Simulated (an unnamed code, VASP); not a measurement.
# CoNiO2 in VASP and in the unnamed code

```xyz
4
Lattice="3.0143 0.0000 0.0000 0.0000 3.0143 0.0000 0.0000 0.0000 4.2223" Properties=species:S:1:pos:R:3 pbc="T T T"
Ni    0.0000    0.0000    0.0000
Co    1.5072    1.5072    2.1111
O     0.0000    0.0000    2.1111
O     1.5072    1.5072    0.0000
```

Alike in both runs: task single point; functional PBEsol; k mesh 9 × 9 × 6; occupations fermi-dirac, width 0.05 eV; collinear spin.

```csv
,VASP,unnamed code
version,VASP 6.6.1,unnamed code
potentials or method,"VASP PAW PBE potentials, release 64 (Ni, Co, O)",unnamed-code PAW
plane-wave cutoff (eV),520,420
valence electrons in the cell,31,47
```

VASP gave:

* gap on the k mesh at the Fermi level (eV): none
* pressure (GPa): -12.4
* traceless stress, the component that is largest in VASP (GPa): 1.03
* net moment per atom (μB): 1.12
* size of the moment on the site where the two differ most (μB): 2.50

Task: What did the unnamed code give for the same quantities?

Result: gap on the k mesh at the Fermi level (eV): none; pressure (GPa): -11.9; traceless stress, the component that is largest in VASP (GPa): 1.08; net moment per atom (μB): 1.14; size of the moment on the site where the two differ most (μB): 2.43.

VASP's potentials were made for PBE, not for PBEsol. Site moments also hang on the region over which each program counts them. A gap of «none» marks a metal or a gap that the smearing closes. With one functional, cell and mesh, what is left measures potentials, basis and numerics. VASP's potentials hold 31 valence electrons a cell and the unnamed code's 47, so a difference there can come from the potentials and not from the codes.

Cost of the runs:

- unnamed code: 15 s of wall time on 1 thread of an Intel Xeon at 2.3 GHz, started by `dft run input.yaml --threads 1 --pin off --max-ram 3584MiB --backend cpu --events-out ev --progress --plain --runs-dir out`.

Each time is that of a single run on a shared host, so it is rough. A run may also have computed things that aren't shown. The unnamed code was a development build.
